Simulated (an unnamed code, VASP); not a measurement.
## One calculation of MgCd5S6, two programs

```
Mg Cd S
1.0
     4.03463    0.00000    0.00000
    -2.01731    3.49409    0.00000
     0.00000    0.00000   19.76555
Mg Cd S
1 5 6
Cartesian
  0.0000 0.0000 9.8828
  0.0000 0.0000 0.0000
  0.0000 2.3294 16.4713
  2.0173 1.1647 13.1770
  0.0000 2.3294 6.5885
  2.0173 1.1647 3.2943
  2.0173 1.1647 18.1184
  0.0000 0.0000 14.8242
  0.0000 2.3294 11.5299
  2.0173 1.1647 8.2356
  0.0000 0.0000 4.9414
  0.0000 2.3294 1.6471
```

Alike in both runs: task relaxation of cell and atoms; functional PBE; k mesh 6 × 6 × 1; occupations gaussian, width 0.1 eV; no spin polarisation.

```csv
,VASP,unnamed code
version,VASP 6.6.1,unnamed code
potentials or method,"VASP PAW PBE potentials, release 64 (Mg, Cd, S)","scalar-relativistic, plane waves, PAW"
plane-wave cutoff (eV),600,420
valence electrons in the cell,98,146
```

```tsv
	VASP	unnamed code	unnamed code less VASP
gap on the k mesh at the Fermi level, each at its own relaxed structure (eV)	0.49	0.50	+0.009
relaxed volume (Å³/atom)	20.37	20.31	-0.053
relaxed length of the cell vector where the two differ most in proportion (Å)	3.861	3.858	-0.0034
```

VASP's potentials hold 98 valence electrons a cell and the unnamed code's 146, so a difference there can come from the potentials and not from the codes.

Time and hardware:

- unnamed code: 65 s of wall time on 1 thread of an Intel Xeon Platinum 8259CL (Skylake/Cascade Lake), started by `dft run input.yaml --threads 1 --pin off --max-ram 2560MiB --backend cpu --events-out ev --progress --plain --runs-dir out`.

Each run was timed once on a shared host, so it is rough. The unnamed code's time covers its whole relaxation, of 5 steps. The unnamed code was a development build. These times show the scale of the cost.
